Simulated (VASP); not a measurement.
# FeIBr in VASP: a series of runs

FeIBr is run at these levels: PBE, r2SCAN; tasks: single point.

All numbers are computed with VASP 6.6.1; they aren't measurements. Logs are shortened: lines on timing, memory, paths and dates and some standing lists are left out, and cuts for length are marked.

## Step 1: The cell of the first run

The cell holds a slab with vacuum, 3 atoms: a = 3.648 Å, b = 3.648 Å, c = 30.505 Å, α = 90.00°, β = 90.00°, γ = 120.00°.

## Step 2: Single point, PBE

INCAR

```
ALGO     = Normal         # electronic algorithm
DIPOL    = 0.5 0.5 0.295
EDIFF    = 1E-6           # SCF threshold, eV
ENCUT    = 520            # plane-wave cutoff, eV
GGA      = PE             # functional
IDIPOL   = 3            
ISIF     = 2              # what is computed and relaxed
ISMEAR   = 0              # smearing method
LASPH    = T              # aspherical terms in the spheres
LCHARG   = T              # write CHGCAR
LDIPOL   = T            
LELF     = T              # ELF
LREAL    = F              # projectors in reciprocal space
LVACPOTAV= T            
LVHAR    = T            
LWAVE    = F              # write WAVECAR
NBANDS   = 18             # bands
NELM     = 80             # most SCF steps
PREC     = Accurate       # precision mode
SIGMA    = 0.01           # smearing width, eV
```

KPOINTS

```
k-points
0
Gamma
  12 12 1
```

POSCAR

```
FeIBr
1.0
    3.6482798304      0.0000000000      0.0000000000
   -1.8241399152      3.1595030132      0.0000000000
    0.0000000000      0.0000000000     30.5051164816
Fe Br I
1 1 1
Direct
    0.3333333333      0.6666666667      0.2906702253
    0.6666666667      0.3333333333      0.3486906737
    0.6666666667      0.3333333333      0.2457365244
```

Potentials or basis: VASP PAW PBE potentials, release 64 (Fe, Br, I).

On the command line:

```console
$ cat potpaw_PBE.64/Fe/POTCAR potpaw_PBE.64/Br/POTCAR potpaw_PBE.64/I/POTCAR > POTCAR
$ mpirun -np 1 vasp_std > vasp.out
```

OUTCAR:

```text
EDIFF = 1E-6
   ENCUT = 520
   GGA = PE
   ISIF = 2
   ISMEAR = 0
   LASPH = T
   LREAL = F
   NELM = 80
   PREC = Accurate

 ion  position               nearest neighbor table
   1  0.333  0.667  0.291-   3 2.51   3 2.51   3 2.51   2 2.75   2 2.75   2 2.75
   2  0.667  0.333  0.349-   1 2.75   1 2.75   1 2.75   3 3.14
   3  0.667  0.333  0.246-   1 2.51   1 2.51   1 2.51   2 3.14

  LATTYP: Found a hexagonal cell.
 ALAT       =     3.6482798304
 C/A-ratio  =     8.3615067648

  Lattice vectors:

 A1 = (   3.6482798304,   0.0000000000,   0.0000000000)
 A2 = (  -1.8241399152,   3.1595030132,   0.0000000000)
 A3 = (   0.0000000000,   0.0000000000,  30.5051164816)

Analysis of symmetry for initial positions (statically):
=====================================================================
 Subroutine PRICEL returns:
 Original cell was already a primitive cell.

 Routine SETGRP: Setting up the symmetry group for a
 hexagonal supercell.

 Subroutine GETGRP returns: Found  6 space group operations
 (whereof  6 operations were pure point group operations)
 out of a pool of 24 trial point group operations.

The static configuration has the point symmetry C_3v.

Analysis of symmetry for dynamics (positions and initial velocities):
=====================================================================
 Subroutine PRICEL returns:
 Original cell was already a primitive cell.

 Routine SETGRP: Setting up the symmetry group for a
 hexagonal supercell.

 Subroutine GETGRP returns: Found  6 space group operations
 (whereof  6 operations were pure point group operations)
 out of a pool of 24 trial point group operations.

The dynamic configuration has the point symmetry C_3v.

 Subroutine INISYM returns: Found  6 space group operations
 (whereof  6 operations are pure point group operations),
 and found     1 'primitive' translations

----------------------------------------------------------------------------------------

                                     Primitive cell

  volume of cell :     351.6249

  direct lattice vectors                    reciprocal lattice vectors
     3.648279830  0.000000000  0.000000000     0.274101781  0.158252737  0.000000000
    -1.824139915  3.159503013  0.000000000     0.000000000  0.316505474  0.000000000
     0.000000000  0.000000000 30.505116482     0.000000000  0.000000000  0.032781386

  length of vectors
     3.648279830  3.648279830 30.505116482     0.316505474  0.316505474  0.032781386

  position of ions in fractional coordinates (direct lattice)
     0.333333333  0.666666667  0.290670225
     0.666666667  0.333333333  0.348690674
     0.666666667  0.333333333  0.245736524

  ion indices of the primitive-cell ions
   primitive index   ion index
                 1           1
                 2           2
                 3           3

----------------------------------------------------------------------------------------

 KPOINTS: k-points

Automatic generation of k-mesh.
 Grid dimensions read from file:
 generate k-points for:   12   12    1

 Generating k-lattice:

  Cartesian coordinates                     Fractional coordinates (reciprocal lattice)
     0.022841815  0.013187728  0.000000000     0.083333333  0.000000000  0.000000000
     0.000000000  0.026375456  0.000000000     0.000000000  0.083333333  0.000000000
     0.000000000  0.000000000  0.032781386     0.000000000  0.000000000  1.000000000

  Length of vectors
     0.026375456  0.026375456  0.032781386

  Shift w.r.t. Gamma in fractional coordinates (k-lattice)
     0.000000000  0.000000000  0.000000000

 Subroutine IBZKPT returns following result:
 ===========================================

 Found     19 irreducible k-points:

 Following reciprocal coordinates:
            Coordinates               Weight
  0.000000  0.000000  0.000000      1.000000
  0.083333  0.000000  0.000000      6.000000
  0.166667  0.000000  0.000000      6.000000
  0.250000  0.000000  0.000000      6.000000
  0.333333  0.000000  0.000000      6.000000
  0.416667  0.000000  0.000000      6.000000
[... 11 lines left out ...]
  0.333333  0.250000  0.000000     12.000000
  0.333333  0.333333  0.000000      2.000000
   k-points           NKPTS =     19   k-points in BZ     NKDIM =     19   number of bands    NBANDS=     18
   number of dos      NEDOS =    301   number of ions     NIONS =      3
   total plane-waves  NPLWV = 188160
   dimension x,y,z NGX =    28 NGY =   28 NGZ =  240
   dimension x,y,z NGXF=    56 NGYF=   56 NGZF=  480
   ions per type =               1   1   1
   NGX,Y,Z   is equivalent  to a cutoff of  12.76, 12.76, 13.08 a.u.
   NGXF,Y,Z  is equivalent  to a cutoff of  25.52, 25.52, 26.16 a.u.
 SYSTEM =  unknown system
   PREC   = accura    normal or accurate (medium, high low for compatibility)
   ISTART =      0    job   : 0-new  1-cont  2-samecut
   ICHARG =      2    charge: 1-file 2-atom 10-const
   ISPIN  =      1    spin polarized calculation?
   LNONCOLLINEAR =      F non collinear calculations
   LSORBIT =      F    spin-orbit coupling
   LASPH  =      T    aspherical Exc in radial PAW
   ENCUT  =  520.0 eV  38.22 Ry    6.18 a.u.   6.78  6.78 56.72*2*pi/ulx,y,z
   NELM   =     80;   NELMIN=  2; NELMDL= -5     # of ELM steps
   EDIFF  = 0.1E-05   stopping-criterion for ELM
   LREAL  =      F    real-space projection
   EDIFFG = 0.1E-04   stopping-criterion for IOM
   NSW    =      0    number of steps for IOM
   IBRION =     -1    ionic relax: 0-MD 1-quasi-New 2-CG
   NFREE  =      0    steps in history (QN), initial steepest desc. (CG)
   ISIF   =      2    stress and relaxation
   ISYM   =      2    0-nonsym 1-usesym 2-fastsym
   POTIM  = 0.5000    time-step for ionic-motion
   TEBEG  =    0.0;   TEEND  =   0.0 temperature during run
   PSTRESS=    0.0 pullay stress
   NELECT =      22.0000    total number of electrons
   NUPDOWN=      -1.0000    fix difference up-down
   EMIN   =  10.00;   EMAX   =-10.00  energy-range for DOS
   EFERMI =   0.00;   METHOD = LEGACY
   ISMEAR =     0;   SIGMA  =   0.01  broadening in eV -4-tet -1-fermi 0-gaus
   EFERMI_NEDOS =   21; number of points for ismear=-14 and -15
   IALGO  =     38    algorithm
   IMIX   =      4    mixing-type and parameters
     AMIX     =   0.40;   BMIX     =  1.00
     AMIX_MAG =   1.60;   BMIX_MAG =  1.00
  volume/ion in A,a.u.               =     117.21       790.96
  Fermi-wavevector in a.u.,A,eV,Ry     =   0.649914  1.228159  5.746940  0.422388
  Thomas-Fermi vector in A             =   1.719024
   LORBIT       =      0    0 simple, 1 ext, 2 COOP (PROOUT), +10 PAW based schemes
   GGA     = PE    functional components
   LHFCALC =     F    Hartree Fock is set to
   AEXX    =    0.0000 exact exchange contribution
   IVDW    =     0    specifies the selected vdW correction
   LEPSILON=     F    determine dielectric tensor
   LRPA    =     F    only Hartree local field effects (RPA)
 non-spin polarized calculation
 Gauss-broadening in eV      SIGMA  =   0.01
  energy-cutoff  :      520.00
  volume of cell :      351.62
 maximum number of plane-waves:      9513
 NGX is ok and might be reduce to    28
   NGX = 13   NGY = 13   NGZ =113

 number of electron      22.0000006 magnetization

 dipolmoment           0.000000      0.000000      0.134965 electrons x Angstroem

 Free energy of the ion-electron system (eV)
  ---------------------------------------------------
  ext. energy  EPLUGINS =         0.00000000
  ---------------------------------------------------
  free energy    TOTEN  =       -10.46755108 eV

  energy without entropy =      -10.46755108  energy(sigma->0) =      -10.46755108

 E-fermi :  -2.5170     XC(G=0):  -2.3926

 val. band max:       -2.6153096622   @ k =   0.3333   0.3333   0.0000
 cond. band min:      -2.4297293952   @ k =   0.1667   0.1667   0.0000
 fundamental gap:      0.1855802670
 Fermi energy:        -2.5169712570

 k-point     1 :       0.0000    0.0000    0.0000
  band No.  band energies     occupation
      1     -18.2586      2.00000
      2     -17.4244      2.00000
      3      -8.7068      2.00000
      4      -5.8632      2.00000
      5      -5.8632      2.00000
      6      -5.1548      2.00000
[... 10 lines left out ...]
     17       2.0079      0.00000
     18       2.3170      0.00000

 k-point     2 :       0.0833    0.0000    0.0000
  band No.  band energies     occupation
      1     -18.2073      2.00000
      2     -17.3833      2.00000
      3      -8.6412      2.00000
      4      -6.1510      2.00000
      5      -5.8970      2.00000
      6      -5.1582      2.00000
[... 10 lines left out ...]
     17       2.1191      0.00000
     18       2.5554      0.00000

 k-point     3 :       0.1667    0.0000    0.0000
  band No.  band energies     occupation
      1     -18.0638      2.00000
      2     -17.2641      2.00000
      3      -8.4548      2.00000
      4      -6.8829      2.00000
      5      -5.9984      2.00000
      6      -5.3396      2.00000
[... 10 lines left out ...]
     17       2.4261      0.00000
     18       2.8583      0.00000

 k-point     4 :       0.2500    0.0000    0.0000
  band No.  band energies     occupation
      1     -17.8608      2.00000
      2     -17.0813      2.00000
      3      -8.1841      2.00000
      4      -7.8008      2.00000
      5      -6.1524      2.00000
      6      -5.9130      2.00000
[... 270 lines left out ...]
      4      -7.6067      2.00000
      5      -7.4957      2.00000
      6      -6.6211      2.00000
[... 10 lines left out ...]
     17       3.8843      0.00000
     18       4.5245      0.00000

 k-point    18 :       0.3333    0.2500    0.0000
  band No.  band energies     occupation
      1     -17.3682      2.00000
      2     -16.5071      2.00000
      3      -8.9626      2.00000
      4      -7.9481      2.00000
      5      -7.4176      2.00000
      6      -6.6765      2.00000
[... 10 lines left out ...]
     17       4.4644      0.00000
     18       4.8230      0.00000

 k-point    19 :       0.3333    0.3333    0.0000
  band No.  band energies     occupation
      1     -17.3412      2.00000
      2     -16.4677      2.00000
      3      -8.6127      2.00000
      4      -8.5044      2.00000
      5      -7.3754      2.00000
      6      -6.4872      2.00000
[... 10 lines left out ...]
     17       4.6221      0.00000
     18       4.8866      0.00000

------------------------ aborting loop because EDIFF is reached ----------------------------------------

  FORCE on cell =-STRESS in cart. coord.  units (eV):
  Direction    XX          YY          ZZ          XY          YZ          ZX
  --------------------------------------------------------------------------------------
  -------------------------------------------------------------------------------------
  Total       -0.2150691     -0.2150691     -0.4175865      0.0000000      0.0000000      0.0000000
  in kB       -0.9799616     -0.9799616     -1.9027311      0.0000000      0.0000000      0.0000000
  external PRESSURE =      -1.2875514 kB  Pullay stress =       0.0000000 kB

 VOLUME and BASIS-vectors are now :
 -----------------------------------------------------------------------------
  energy-cutoff  :      520.00
  volume of cell :      351.62
      direct lattice vectors                 reciprocal lattice vectors
     3.648279830  0.000000000  0.000000000     0.274101781  0.158252737  0.000000000
    -1.824139915  3.159503013  0.000000000     0.000000000  0.316505474  0.000000000
     0.000000000  0.000000000 30.505116482     0.000000000  0.000000000  0.032781386

 POSITION                                       TOTAL-FORCE (eV/Angst)
 -----------------------------------------------------------------------------------
     -0.00000      2.10634      8.86693         0.000000      0.000000     -0.382698
      1.82414      1.05317     10.63685         0.000000     -0.000000      0.032794
      1.82414      1.05317      7.49622        -0.000000      0.000000      0.349904
 -----------------------------------------------------------------------------------
    total drift:                               -0.000000      0.000000     -0.000446

  FREE ENERGIE OF THE ION-ELECTRON SYSTEM (eV)
  ---------------------------------------------------
  free  energy   TOTEN  =       -10.4675510772 eV

  energy  without entropy=      -10.4675510772  energy(sigma->0) =      -10.46755108

 vacuum level on the upper side and lower side of the slab         3.028         0.912
```

It took 4 min on 1 thread of Intel Xeon 6975P-C, shared host; peak memory 0.55 GiB.

What came out:

| Quantity | Value |
| --- | --- |
| Free energy | -10.4676 eV |
| Largest force | 0.383 eV/Å |
| Band gap on the k mesh | 0.19 eV, indirect (least direct gap 0.20 eV) |

Forces in eV/Å, atoms in the order of the input:
```
Fe   0.000  0.000 -0.383
Br   0.000  0.000  0.033
I    0.000  0.000  0.350
```

Caveat: spin-orbit coupling is left out, which moves the levels of the heavy elements. Spin polarisation is off, so any magnetic state and its effect on volume and gap are missing.

## Step 3: Single point, r2SCAN

POSCAR is that of step 2.

INCAR.step1

```
SYSTEM = FeIBr
PREC     = Accurate       ! precision mode
ENCUT    = 520            ! plane-wave cutoff, eV
ISMEAR   = 0              ! smearing method
SIGMA    = 0.01           ! smearing width, eV
LREAL    = .False.        ! projectors in reciprocal space
LASPH    = .True.         ! aspherical terms in the spheres
NELM     = 100            ! most SCF steps
LDIPOL   = .True.       
IDIPOL   = 3            
DIPOL    = 0.5 0.5 0.295
NBANDS   = 18             ! bands
GGA      = PE             ! functional
ALGO     = Normal         ! electronic algorithm
EDIFF    = 1E-4           ! SCF threshold, eV
LWAVE    = .True.         ! write WAVECAR
LCHARG   = .False.        ! write CHGCAR
```

INCAR.step2

```
SYSTEM = FeIBr
PREC     = Accurate       ! precision mode
ENCUT    = 520            ! plane-wave cutoff, eV
EDIFF    = 1E-7           ! SCF threshold, eV
ISMEAR   = 0              ! smearing method
SIGMA    = 0.01           ! smearing width, eV
LREAL    = .False.        ! projectors in reciprocal space
LASPH    = .True.         ! aspherical terms in the spheres
NELM     = 100            ! most SCF steps
ALGO     = Normal         ! electronic algorithm
ISIF     = 2              ! what is computed and relaxed
LWAVE    = .False.        ! write WAVECAR
LCHARG   = .True.         ! write CHGCAR
LDIPOL   = .True.       
IDIPOL   = 3            
DIPOL    = 0.5 0.5 0.295
METAGGA  = R2SCAN         ! meta-GGA
LMIXTAU  = .True.       
LELF     = .True.         ! ELF
LVHAR    = .True.       
LVACPOTAV= .True.       
NBANDS   = 18             ! bands
ISTART   = 1
```

KPOINTS

```
Automatic mesh
0
Gamma
  12 12 1
  0 0 0
```

Potentials or basis: VASP PAW PBE potentials, release 64 (Fe, Br, I).

On the command line:

```console
$ cat potpaw_PBE.64/Fe/POTCAR potpaw_PBE.64/Br/POTCAR potpaw_PBE.64/I/POTCAR > POTCAR
$ cp INCAR.step1 INCAR
$ mpirun -np 1 vasp_std > vasp.out
$ cp INCAR.step2 INCAR
$ mpirun -np 1 vasp_std > vasp.out
```

Wall time 15 min (1 thread of Intel Xeon 6975P-C, shared host); peak memory 0.6 GiB.

Results (log left out):

```yaml
Free_energy: -51.0754 eV
Largest_force: 0.031 eV/Å
Band_gap_on_the_k_mesh: 0.64 eV, direct
```

Forces in eV/Å, atoms in the order of the input:
```
Fe   0.000  0.000 -0.024
Br   0.000  0.000 -0.007
I    0.000  0.000  0.031
```

Levels at points of the mesh, in eV from the valence-band top:
```csv
k point,band 7,band 8,band 9,band 10,band 11,band 12,band 13,band 14,band 15,band 16
"(0.00, 0.00, 0.00)",-1.83,-1.83,-1.02,-0.02,-0.02,1.33,1.33,3.68,4.28,4.67
"(0.50, 0.00, 0.00)",-2.29,-2.14,-1.33,-0.43,-0.27,0.97,1.17,3.52,4.90,6.58
```

Caveat: the PAW data sets were made with another functional, which shifts forces and pressure a little; spin-orbit coupling is left out, which moves the levels of the heavy elements.
